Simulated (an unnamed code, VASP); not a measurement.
Two plane-wave programs on AlGa3N4

The input INCAR:

```
SYSTEM = AlGa3N4
PREC = Accurate
ENCUT = 520
EDIFF = 1E-6
ISMEAR = 0
SIGMA = 0.05
LREAL = .FALSE.
LASPH = .TRUE.
NELM = 100
ALGO = Normal
ISIF = 2
LWAVE = .FALSE.
LCHARG = .TRUE.
GGA = CA
LELF = .TRUE.
LVHAR = .TRUE.
NBANDS = 41
```

KPOINTS

```
Automatic mesh
0
G
  6 6 6
  0 0 0
```

File POSCAR:

```
AlGa3N4
1.0
    4.5595547306      0.1033646631      0.1033646631
    0.1033646631      4.5595547306      0.1033646631
    0.1033646631      0.1033646631      4.5595547306
Al Ga N
1 3 4
Direct
    0.0000000000      0.0000000000      0.0000000000
    0.5000000000      0.5000000000      0.0000000000
    0.5000000000      0.0000000000      0.5000000000
    0.0000000000      0.5000000000      0.5000000000
    0.7548078379      0.7548078379      0.2451921621
    0.7548078379      0.2451921621      0.7548078379
    0.2451921621      0.7548078379      0.7548078379
    0.2451921621      0.2451921621      0.2451921621
```

Input for the unnamed code:

```yaml
crystal:
  lattice:
    - [4.5595547306, 0.1033646631, 0.1033646631]
    - [0.1033646631, 4.5595547306, 0.1033646631]
    - [0.1033646631, 0.1033646631, 4.5595547306]
  atoms:
    - { symbol: Al, position: [0.0, 0.0, 0.0] }
    - { symbol: Ga, position: [0.5, 0.5, 0.0] }
    - { symbol: Ga, position: [0.5, 0.0, 0.5] }
    - { symbol: Ga, position: [0.0, 0.5, 0.5] }
    - { symbol: "N", position: [0.7548078379, 0.7548078379, 0.2451921621] }
    - { symbol: "N", position: [0.7548078379, 0.2451921621, 0.7548078379] }
    - { symbol: "N", position: [0.2451921621, 0.7548078379, 0.7548078379] }
    - { symbol: "N", position: [0.2451921621, 0.2451921621, 0.2451921621] }
basis:
  ecutwfc: 520.0
kpoints:
  mp_grid: { grid: [6, 6, 6] }
hamiltonian:
  xc: lda
  pseudopotentials: { kind: paw, paw: { folder: soft_1 } }
scf:
  occupations: { method: gaussian, width: 0.05 }
output:
  forces: true
  stress: true
  eigenvalues: true
```

Change from the starting cell: equal engineering shear yz, xz and xy +0.0467, equal normal strain along x, y and z +0.0300.

Alike in both runs: task single point; functional LDA; k mesh 6 × 6 × 6; occupations gaussian, width 0.05 eV; no spin polarisation.

|  | VASP | unnamed code |
| --- | --- | --- |
| version | VASP 6.6.1 | unnamed code |
| potentials or method | VASP PAW LDA potentials, release 64 (Al, Ga_d, N), cutoff 520 eV | scalar-relativistic, plane waves, PAW |
| valence electrons in the cell | 62 | 62 |

The unnamed code gave:

```
gap on the k mesh at the Fermi level (eV)                     : 1.75
least direct gap on the mesh (eV)                             : 1.75
pressure (GPa)                                                : -13.8
traceless stress, the component that is largest in VASP (GPa) : -6.82
rms of the force components (eV/Å)                            : 0.117
```

Task: Estimate VASP's values.

Result: gap on the k mesh at the Fermi level (eV): 1.75; least direct gap on the mesh (eV): 1.75; pressure (GPa): -13.1; traceless stress, the component that is largest in VASP (GPa): -6.94; rms of the force components (eV/Å): 0.131.

LDA's correlation is that of Perdew and Zunger in VASP and of Perdew and Wang (1992) in the unnamed code. Atom by atom the forces differ by 0.017 eV/Å (rms over components).

Time and hardware:

|  | unnamed code | VASP |
| --- | --- | --- |
| wall time | 7.9 s | not given |
| run on | 2 threads | 1 core |
| processor | Arm Neoverse V2 | Intel Xeon 6975P-C (Granite Rapids) |
| launch command | `dft run input.yaml --threads 2 --pin off --max-ram 4096MiB --backend cpu --events-out ev --progress --plain --runs-dir out` | `mpirun -np 1 vasp_std > vasp.out` |

Each time is that of a single run on a host shared with other jobs, which can slow it. A time includes anything else that the run computed. The unnamed code was a development build. These times show the scale of the cost.
